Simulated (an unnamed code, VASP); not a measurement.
## Two plane-wave programs on SiC

```
Si C
1.0
     2.89401    0.00000    0.00000
    -1.44700    2.50628    0.00000
     0.00000    0.00000    5.14641
Si C
2 2
Cartesian
  0.0000 1.6709 0.0237
  1.4470 0.8354 2.5969
  0.0000 1.6709 1.9577
  1.4470 0.8354 4.5309
```

Alike in both runs: task relaxation of the atoms; functional LDA; k mesh 12 × 12 × 6; occupations gaussian, width 0.05 eV; no spin polarisation.

|  | VASP | unnamed code |
| --- | --- | --- |
| version | VASP 6.6.1 | unnamed code |
| potentials or method | VASP PAW LDA potentials, release 64 (Si, C) | scalar-relativistic, plane waves, PAW |
| plane-wave cutoff (eV) | 520 | 520 |
| valence electrons in the cell | 16 | 16 |

|  | VASP | unnamed code | unnamed code less VASP |
| --- | --- | --- | --- |
| gap on the k mesh at the Fermi level, each at its own relaxed structure (eV) | 1.17 | 1.20 | +0.022 |

The unnamed code warns that its potentials were made for another functional, while VASP's fit it. LDA's correlation is that of Perdew and Zunger in VASP and of Perdew and Wang (1992) in the unnamed code. The unnamed code's warnings: stress scf threshold loose.

Time and hardware:

|  | VASP | unnamed code |
| --- | --- | --- |
| wall time | not given | 39 s |
| run on | 1 core | 1 thread |
| processor | Intel Xeon Platinum 8488C (Sapphire Rapids) | Arm Neoverse N1 |
| launch command | `mpirun -np 1 vasp_std > vasp.out` | `dft run input.yaml --threads 1 --pin off --max-ram 2048MiB --backend cpu --events-out ev --progress --plain --runs-dir out` |

Each time is that of a single run on a shared host, so it is rough. The unnamed code's time covers its whole relaxation, of 5 steps. The unnamed code was a development build. These times show the scale of the cost.
